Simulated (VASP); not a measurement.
# TePdS in VASP: further runs

Aim: see how the results for TePdS move with the level of theory and the settings. Levels: PBE, PBEsol, LDA. Tasks: relaxation of cell and atoms.

Program: VASP 6.6.1. These are calculated values, not measurements. Logs are shortened: lines on timing, memory, paths and dates and some standing lists are left out, and cuts for length are marked.

## Step 1: The cell of the first run

The cell holds a slab with vacuum, 3 atoms: a = 3.925 Å, b = 3.925 Å, c = 18.000 Å, α = 90.00°, β = 90.00°, γ = 120.00°.

## Step 2: Relaxation of cell and atoms, PBE

INCAR

```
ALGO = Normal ; DIPOL = 0.5 0.5 0.500
EDIFF = 1E-7 ; EDIFFG = -0.005
ENCUT = 500 ; GGA = PE
GGA_COMPAT = False ; IBRION = 2
IDIPOL = 3 ; ISIF = 3
ISMEAR = -1 ; LASPH = True
LATTICE_CONSTRAINTS = .TRUE. .TRUE. .FALSE. ; LCHARG = False
LDIPOL = True ; LREAL = False
LWAVE = False ; NELM = 120
NELMDL = -8 ; NELMIN = 4
NSW = 80 ; PREC = Accurate
SIGMA = 0.02
```

KPOINTS

```
k-points
0
Gamma
  12 12 1
```

POSCAR

```
TePdS
1.0
    3.9252179600      0.0000000000      0.0000000000
   -1.9626089800      3.3993384688      0.0000000000
    0.0000000000      0.0000000000     18.0000000000
Pd S Te
1 1 1
Direct
    0.0000000000      0.0000000000      0.5000000000
    0.3333333333      0.6666666667      0.5886091848
    0.6666666667      0.3333333333      0.4113908152
```

Potentials or basis: VASP PAW PBE potentials, release 64 (Pd, S, Te).

The run is started by

```
$ cat potpaw_PBE.64/Pd/POTCAR potpaw_PBE.64/S/POTCAR potpaw_PBE.64/Te/POTCAR > POTCAR
$ mpirun -np 1 vasp_std > vasp.out
```

OUTCAR:

```text
EDIFF = 1E-7
   EDIFFG = -0.005
   ENCUT = 500
   GGA = PE
   IBRION = 2
   ISIF = 3
   ISMEAR = -1
   LASPH = True
   LREAL = False
   NELM = 120
   NELMDL = -8
   NELMIN = 4
   NSW = 80
   PREC = Accurate

 ion  position               nearest neighbor table
   1  0.000  0.000  0.500-   2 2.77   3 2.77   3 2.77   2 2.77   3 2.77   2 2.77
   2  0.333  0.667  0.589-   1 2.77   1 2.77   1 2.77
   3  0.667  0.333  0.411-   1 2.77   1 2.77   1 2.77

  LATTYP: Found a hexagonal cell.
 ALAT       =     3.9252179600
 C/A-ratio  =     4.5857326099

  Lattice vectors:

 A1 = (   3.9252179600,   0.0000000000,   0.0000000000)
 A2 = (  -1.9626089800,   3.3993384688,   0.0000000000)
 A3 = (   0.0000000000,   0.0000000000,  18.0000000000)

Analysis of symmetry for initial positions (statically):
=====================================================================
 Subroutine PRICEL returns:
 Original cell was already a primitive cell.

 Routine SETGRP: Setting up the symmetry group for a
 hexagonal supercell.

 Subroutine GETGRP returns: Found  6 space group operations
 (whereof  6 operations were pure point group operations)
 out of a pool of 24 trial point group operations.

The static configuration has the point symmetry C_3v.

Analysis of symmetry for dynamics (positions and initial velocities):
=====================================================================
 Subroutine PRICEL returns:
 Original cell was already a primitive cell.

 Routine SETGRP: Setting up the symmetry group for a
 hexagonal supercell.

 Subroutine GETGRP returns: Found  6 space group operations
 (whereof  6 operations were pure point group operations)
 out of a pool of 24 trial point group operations.

The dynamic configuration has the point symmetry C_3v.

 Subroutine INISYM returns: Found  6 space group operations
 (whereof  6 operations are pure point group operations),
 and found     1 'primitive' translations

----------------------------------------------------------------------------------------

                                     Primitive cell

  volume of cell :     240.1766

  direct lattice vectors                    reciprocal lattice vectors
     3.925217960  0.000000000  0.000000000     0.254762923  0.147087442  0.000000000
    -1.962608980  3.399338469  0.000000000     0.000000000  0.294174884  0.000000000
     0.000000000  0.000000000 18.000000000     0.000000000  0.000000000  0.055555556

  length of vectors
     3.925217960  3.925217960 18.000000000     0.294174884  0.294174884  0.055555556

  position of ions in fractional coordinates (direct lattice)
     0.000000000  0.000000000  0.500000000
     0.333333333  0.666666667  0.588609185
     0.666666667  0.333333333  0.411390815

  ion indices of the primitive-cell ions
   primitive index   ion index
                 1           1
                 2           2
                 3           3

----------------------------------------------------------------------------------------

 KPOINTS: k-points

Automatic generation of k-mesh.
 Grid dimensions read from file:
 generate k-points for:   12   12    1

 Generating k-lattice:

  Cartesian coordinates                     Fractional coordinates (reciprocal lattice)
     0.021230244  0.012257287  0.000000000     0.083333333 -0.000000000  0.000000000
     0.000000000  0.024514574  0.000000000     0.000000000  0.083333333  0.000000000
     0.000000000  0.000000000  0.055555556     0.000000000  0.000000000  1.000000000

  Length of vectors
     0.024514574  0.024514574  0.055555556

  Shift w.r.t. Gamma in fractional coordinates (k-lattice)
     0.000000000  0.000000000  0.000000000

 Subroutine IBZKPT returns following result:
 ===========================================

 Found     19 irreducible k-points:

 Following reciprocal coordinates:
            Coordinates               Weight
  0.000000  0.000000  0.000000      1.000000
  0.083333 -0.000000  0.000000      6.000000
  0.166667  0.000000  0.000000      6.000000
  0.250000  0.000000  0.000000      6.000000
  0.333333  0.000000  0.000000      6.000000
  0.416667 -0.000000  0.000000      6.000000
[... 11 lines left out ...]
  0.333333  0.250000  0.000000     12.000000
  0.333333  0.333333  0.000000      2.000000
   k-points           NKPTS =     19   k-points in BZ     NKDIM =     19   number of bands    NBANDS=     15
   number of dos      NEDOS =    301   number of ions     NIONS =      3
   total plane-waves  NPLWV = 126000
   dimension x,y,z NGX =    30 NGY =   30 NGZ =  140
   dimension x,y,z NGXF=    60 NGYF=   60 NGZF=  280
   ions per type =               1   1   1
   NGX,Y,Z   is equivalent  to a cutoff of  12.71, 12.71, 12.93 a.u.
   NGXF,Y,Z  is equivalent  to a cutoff of  25.41, 25.41, 25.86 a.u.
 SYSTEM =  unknown system
   PREC   = accura    normal or accurate (medium, high low for compatibility)
   ISTART =      0    job   : 0-new  1-cont  2-samecut
   ICHARG =      2    charge: 1-file 2-atom 10-const
   ISPIN  =      1    spin polarized calculation?
   LNONCOLLINEAR =      F non collinear calculations
   LSORBIT =      F    spin-orbit coupling
   LASPH  =      T    aspherical Exc in radial PAW
   ENCUT  =  500.0 eV  36.75 Ry    6.06 a.u.   7.16  7.16 32.82*2*pi/ulx,y,z
   NELM   =    120;   NELMIN=  4; NELMDL= -8     # of ELM steps
   EDIFF  = 0.1E-06   stopping-criterion for ELM
   LREAL  =      F    real-space projection
   EDIFFG = -.5E-02   stopping-criterion for IOM
   NSW    =     80    number of steps for IOM
   IBRION =      2    ionic relax: 0-MD 1-quasi-New 2-CG
   NFREE  =      1    steps in history (QN), initial steepest desc. (CG)
   ISIF   =      3    stress and relaxation
   ISYM   =      2    0-nonsym 1-usesym 2-fastsym
   POTIM  = 0.5000    time-step for ionic-motion
   TEBEG  =    0.0;   TEEND  =   0.0 temperature during run
   PSTRESS=    0.0 pullay stress
   NELECT =      22.0000    total number of electrons
   NUPDOWN=      -1.0000    fix difference up-down
   EMIN   =  10.00;   EMAX   =-10.00  energy-range for DOS
   EFERMI =   0.00;   METHOD = LEGACY
   ISMEAR =    -1;   SIGMA  =   0.02  broadening in eV -4-tet -1-fermi 0-gaus
   EFERMI_NEDOS =   21; number of points for ismear=-14 and -15
   IALGO  =     38    algorithm
   IMIX   =      4    mixing-type and parameters
     AMIX     =   0.40;   BMIX     =  1.00
     AMIX_MAG =   1.60;   BMIX_MAG =  1.00
  volume/ion in A,a.u.               =      80.06       540.26
  Fermi-wavevector in a.u.,A,eV,Ry     =   0.737970  1.394561  7.409733  0.544600
  Thomas-Fermi vector in A             =   1.831780
   LORBIT       =      0    0 simple, 1 ext, 2 COOP (PROOUT), +10 PAW based schemes
   GGA     = PE    functional components
   LHFCALC =     F    Hartree Fock is set to
   AEXX    =    0.0000 exact exchange contribution
   IVDW    =     0    specifies the selected vdW correction
   LEPSILON=     F    determine dielectric tensor
   LRPA    =     F    only Hartree local field effects (RPA)
 conjugate gradient relaxation of ions
 non-spin polarized calculation
  energy-cutoff  :      500.00
  volume of cell :      240.18
 maximum number of plane-waves:      6135
 NGX is ok and might be reduce to    30
   NGX = 15   NGY = 15   NGZ = 65

 dipolmoment           0.000000      0.000000     -0.000007 electrons x Angstroem

--------------------------------------- Ionic step        1  -------------------------------------------

 number of electron      21.9999998 magnetization

 Free energy of the ion-electron system (eV)
  ---------------------------------------------------
  ext. energy  EPLUGINS =         0.00000000
  ---------------------------------------------------
  free energy    TOTEN  =       -11.96475125 eV

  energy without entropy =      -11.96449585  energy(sigma->0) =      -11.96462355

------------------------ aborting loop because EDIFF is reached ----------------------------------------

  FORCE on cell =-STRESS in cart. coord.  units (eV):
  Direction    XX          YY          ZZ          XY          YZ          ZX
  --------------------------------------------------------------------------------------
  -------------------------------------------------------------------------------------
  Total       -5.1431997     -5.1431997     -6.4692142      0.0000000      0.0000000      0.0000000
  in kB      -34.3094124    -34.3094124    -43.1550298      0.0000000      0.0000000      0.0000000
  external PRESSURE =     -37.2579515 kB  Pullay stress =       0.0000000 kB
[... 92 lines left out ...]
  FREE ENERGIE OF THE ION-ELECTRON SYSTEM (eV)
  ---------------------------------------------------
  free  energy   TOTEN  =       -12.6818724638 eV

  energy  without entropy=      -12.6785090626  energy(sigma->0) =      -12.68019076

[... ionic steps 4 to 20 ...]

--------------------------------------- Ionic step       21  -------------------------------------------

 number of electron      22.0000004 magnetization

------------------------ aborting loop because EDIFF is reached ----------------------------------------
[... 69 lines left out ...]
--------------------------------------- Ionic step       23  -------------------------------------------

 number of electron      22.0000004 magnetization

 dipolmoment           0.000000      0.000000      0.101361 electrons x Angstroem

 Free energy of the ion-electron system (eV)
  ---------------------------------------------------
  ext. energy  EPLUGINS =         0.00000000
  ---------------------------------------------------
  free energy    TOTEN  =       -12.92212639 eV

  energy without entropy =      -12.92212610  energy(sigma->0) =      -12.92212625

 E-fermi :  -1.6848     XC(G=0):  -3.7148

 val. band max:       -1.9056994580   @ k =   0.0000   0.0000   0.0000
 cond. band min:      -1.4678295101   @ k =   0.3333   0.3333   0.0000
 fundamental gap:      0.4378699478
 Fermi energy:        -1.6848484863

 k-point     1 :       0.0000    0.0000    0.0000
  band No.  band energies     occupation
      1     -14.9499      2.00000
      2     -13.2040      2.00000
      3      -6.8320      2.00000
      4      -6.8320      2.00000
      5      -6.7011      2.00000
      6      -5.0798      2.00000
      7      -5.0798      2.00000
      8      -3.6327      2.00000
      9      -2.3821      2.00000
     10      -1.9057      1.99997
     11      -1.9057      1.99997
     12       0.3017      0.00000
     13       0.3017      0.00000
     14       2.1258      0.00000
[... 313 lines left out ...]
      4      -6.4917      2.00000
      5      -6.4070      2.00000
      6      -5.5369      2.00000
      7      -5.3321      2.00000
      8      -4.9865      2.00000
      9      -3.9531      2.00000
     10      -3.6585      2.00000
     11      -3.3059      2.00000
     12      -1.4678      0.00004
     13      -0.4042      0.00000
     14       3.8765      0.00000
     15       4.9373      0.00000

------------------------ aborting loop because EDIFF is reached ----------------------------------------

 vacuum level on the upper side and lower side of the slab       (xc-potential included)         0.651        -0.783

  FORCE on cell =-STRESS in cart. coord.  units (eV):
  Direction    XX          YY          ZZ          XY          YZ          ZX
  --------------------------------------------------------------------------------------
  -------------------------------------------------------------------------------------
  Total       -0.0137639     -0.0137639     -0.0137560      0.0000000      0.0000000      0.0000000
  in kB       -0.0980458     -0.0980458     -0.0979895      0.0000000      0.0000000      0.0000000
  external PRESSURE =      -0.0980270 kB  Pullay stress =       0.0000000 kB
[... 18 lines left out ...]
  FREE ENERGIE OF THE ION-ELECTRON SYSTEM (eV)
  ---------------------------------------------------
  free  energy   TOTEN  =       -12.9221263888 eV

  energy  without entropy=      -12.9221261014  energy(sigma->0) =      -12.92212625

 reached required accuracy - stopping structural energy minimisation

 vacuum level on the upper side and lower side of the slab         4.192         2.716
```

Wall time 35 min (1 thread of AMD EPYC 7R43 (Zen 3), shared host); peak memory 0.38 GiB.

Results:

- Free energy: -12.9221 eV
- Relaxed cell: a = 3.798 Å, b = 3.798 Å, c = 18.000 Å, α = 90.00°, β = 90.00°, γ = 120.00°
- Space group after relaxing (to 0.1 Å): P3m1 (No. 156)
- Energy gained by relaxing: 319.1 meV/atom
- Ionic steps: 23
- Band gap on the k mesh: 0.44 eV (least direct gap 0.91 eV)

Step by step:
```tsv
step	energy change (eV)	largest force (eV/Å)	pressure (GPa)	volume (Å³)
1	0.0000	2.4297	-3.73	240.18
2	-0.7148	1.4700	0.48	202.09
3	-0.7171	1.4376	0.20	203.56
4	-0.8491	0.3610	0.29	205.28
5	-0.8559	0.2957	0.36	205.76
6	-0.8812	0.6441	-0.42	212.84
7	-0.8830	0.7474	-0.68	215.42
8	-0.9008	0.6937	-0.69	217.57
9	-0.9336	0.4740	-0.71	224.08
10	-0.9362	0.4979	-0.70	226.59
11	-0.9534	0.2831	0.09	223.00
12	-0.9534	0.2812	0.06	223.14
13	-0.9566	0.0873	0.03	223.56
14	-0.9571	0.0273	0.02	223.79
15	-0.9572	0.0359	-0.02	224.17
16	-0.9572	0.0395	-0.04	224.33
17	-0.9573	0.0228	-0.02	224.41
18	-0.9573	0.0188	-0.01	224.47
19	-0.9573	0.0336	0.02	224.61
20	-0.9573	0.0215	0.01	224.54
21	-0.9574	0.0102	0.00	224.75
22	-0.9574	0.0073	0.00	224.80
23	-0.9574	0.0010	-0.01	224.92
```

Final structure:
```cif
data_structure
_symmetry_space_group_name_H-M 'P 1'
_symmetry_Int_Tables_number 1
_cell_length_a 3.7985
_cell_length_b 3.7985
_cell_length_c 18.0000
_cell_angle_alpha 90.000
_cell_angle_beta 90.000
_cell_angle_gamma 120.000
_cell_volume 224.92
loop_
_atom_site_label
_atom_site_type_symbol
_atom_site_fract_x
_atom_site_fract_y
_atom_site_fract_z
_atom_site_occupancy
Pd1 Pd 0.00000 0.00000 0.50516 1
S1 S 0.33333 0.66667 0.57007 1
Te1 Te 0.66667 0.33333 0.42478 1
```

Caveat: the relaxation moved the vacuum too, so the length across it says nothing of the material; spin-orbit coupling is left out, which moves the levels of the heavy elements.

## Step 3: Relaxation of cell and atoms, PBEsol

This run uses another cell than the first one.

INCAR

```
  ALGO = Normal
  DIPOL = 0.5 0.5 0.298
  EDIFF = 1E-7
  EDIFFG = -0.005
  ENCUT = 500
  GGA = PS
  GGA_COMPAT = False
  IBRION = 2
  IDIPOL = 3
  ISIF = 3
  ISMEAR = -1
  LASPH = True
  LATTICE_CONSTRAINTS = .TRUE. .TRUE. .FALSE.
  LCHARG = False
  LDIPOL = True
  LREAL = False
  LWAVE = False
  NELM = 120
  NELMDL = -8
  NELMIN = 4
  NSW = 80
  PREC = Accurate
  SIGMA = 0.02
```

KPOINTS is that of step 2.

POSCAR

```
TePdS
1.0
    3.8001845697      0.0000000000      0.0000000000
   -1.9000922849      3.2910563765      0.0000000000
    0.0000000000      0.0000000000     30.1798613056
Pd S Te
1 1 1
Direct
    0.0000000000      0.0000000000      0.3012841434
    0.3333333333      0.6666666667      0.3400539921
    0.6666666667      0.3333333333      0.2532981827
```

Potentials or basis: VASP PAW PBE potentials, release 64 (Pd, S, Te).

The run is started by

```
$ cat potpaw_PBE.64/Pd/POTCAR potpaw_PBE.64/S/POTCAR potpaw_PBE.64/Te/POTCAR > POTCAR
$ mpirun -np 1 vasp_std > vasp.out
```

Run time: 20 min. Hardware: 1 thread of AMD EPYC 7R43 (Zen 3), shared host; peak memory 0.49 GiB.

The run converged. Its results:

| Item | Value |
| --- | --- |
| Free energy | -14.3276 eV |
| Relaxed cell | a = 3.740 Å, b = 3.740 Å, c = 30.180 Å, α = 90.00°, β = 90.00°, γ = 120.00° |
| Space group after relaxing (to 0.1 Å) | P3m1 (No. 156) |
| Energy gained by relaxing | 11.7 meV/atom |
| Ionic steps | 8 |
| Band gap on the k mesh | 0.36 eV (least direct gap 0.95 eV) |

Step by step:
```
step  energy change (eV)  largest force (eV/Å)  pressure (GPa)  volume (Å³)
   1              0.0000                0.4727           -0.68       377.45
   2             -0.0049                0.5609            0.72       355.53
   3             -0.0347                0.0831           -0.01       365.77
   4             -0.0347                0.0864            0.01       365.54
   5             -0.0350                0.0113            0.01       365.42
   6             -0.0350                0.0082            0.01       365.41
   7             -0.0350                0.0089           -0.01       365.77
   8             -0.0350                0.0003            0.00       365.59
```

Final structure:
```cif
data_structure
_symmetry_space_group_name_H-M 'P 1'
_symmetry_Int_Tables_number 1
_cell_length_a 3.7400
_cell_length_b 3.7400
_cell_length_c 30.1799
_cell_angle_alpha 90.000
_cell_angle_beta 90.000
_cell_angle_gamma 120.000
_cell_volume 365.59
loop_
_atom_site_label
_atom_site_type_symbol
_atom_site_fract_x
_atom_site_fract_y
_atom_site_fract_z
_atom_site_occupancy
Pd1 Pd 0.00000 0.00000 0.30136 1
S1 S 0.33333 0.66667 0.33963 1
Te1 Te 0.66667 0.33333 0.25365 1
```

Levels at points of the mesh, in eV from the valence-band top:
| k point | band 7 | band 8 | band 9 | band 10 | band 11 | band 12 | band 13 | band 14 | band 15 |
| --- | --- | --- | --- | --- | --- | --- | --- | --- | --- |
| (0.00, 0.00, 0.00) | -3.40 | -1.87 | -0.55 | 0.00 | 0.00 | 2.33 | 2.33 | 4.03 | 4.86 |
| (0.50, 0.00, 0.00) | -3.05 | -2.97 | -2.44 | -1.97 | -1.44 | 1.48 | 1.93 | 4.44 | 5.60 |

Caveat: the relaxation moved the vacuum too, so the length across it says nothing of the material; the PAW data sets were made with another functional, which shifts forces and pressure a little; spin-orbit coupling is left out, which moves the levels of the heavy elements.

(Part 1 of 2 ends here.)
